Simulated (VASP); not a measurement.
Write the native input for VASP 6.6.1 that does the following.

```
Task                   : relaxation of cell and atoms
Functional             : PBE
Potentials or basis    : VASP PAW PBE potentials, release 64 (B)
Cutoff                 : 500 eV
k mesh                 : 8 × 8 × 8
Occupations            : gaussian, width 0.1 eV
Spin                   : no spin polarisation
Dipole correction      : no
Further INCAR settings : ALGO = Normal; EDIFF = 1e-07; IBRION = 2; EDIFFG = -0.04; NSW = 90; ISIF = 3
```

The structure of B lies in POSCAR:

```
B
1.0
   -1.6800000000      1.6800000000      1.6800000000
    1.6800000000     -1.6800000000      1.6800000000
    1.6800000000      1.6800000000     -1.6800000000
B
3
Direct
    0.5000000000      0.0000000000      0.5000000000
    0.5000000000      0.5000000000      0.0000000000
    0.0000000000      0.5000000000      0.5000000000
```

The cell was generated, and may not be a known phase.

One way to write it, as run:

INCAR

```
SYSTEM = B
PREC     = Accurate       ! precision mode
ENCUT    = 500            ! plane-wave cutoff, eV
EDIFF    = 1E-7           ! SCF threshold, eV
ISMEAR   = 0              ! smearing method
SIGMA    = 0.1            ! smearing width, eV
LREAL    = .FALSE.        ! projectors in reciprocal space
LASPH    = .TRUE.         ! aspherical terms in the spheres
NELM     = 120            ! most SCF steps
ALGO     = Normal         ! electronic algorithm
ISIF     = 3              ! what is computed and relaxed
LWAVE    = .FALSE.        ! write WAVECAR
LCHARG   = .FALSE.        ! write CHGCAR
GGA      = PE             ! functional
IBRION   = 2              ! ionic algorithm
NSW      = 90             ! ionic steps
EDIFFG   = -0.04          ! ionic threshold
GGA_COMPAT= .FALSE.      
NELMIN   = 4
```

KPOINTS

```
Automatic mesh
0
G
  8 8 8
  0 0 0
```

Potentials or basis: VASP PAW PBE potentials, release 64 (B).

Launch:

```console
$ cat potpaw_PBE.64/B/POTCAR > POTCAR
$ mpirun -np 1 vasp_std > vasp.out
```

Results of the run:

```json
{
 "Relaxed volume": "7.57 Å³/atom",
 "Relaxed cell": "a = 3.090 Å, b = 3.090 Å, c = 3.090 Å, α = 109.47°, β = 109.47°, γ = 109.47°",
 "Space group after relaxing (to 0.1 Å)": "Im-3m (No. 229)",
 "Energy gained by relaxing": "175.3 meV/atom",
 "Ionic steps": "3",
 "Pressure after relaxing": "0.0 GPa",
 "Band gap on the k mesh": "zero (an odd number of electrons rules out a gap without spin polarisation)"
}
```

Caveat: the volume moved by over 15 % at a fixed basis, so the end points are rough; an odd number of electrons without spin polarisation forces a metal; a magnetic or distorted state may lie lower.

It took 9.3 s on 1 thread of Intel Xeon 8481C, with other jobs on the host, peak memory 0.13 GiB.
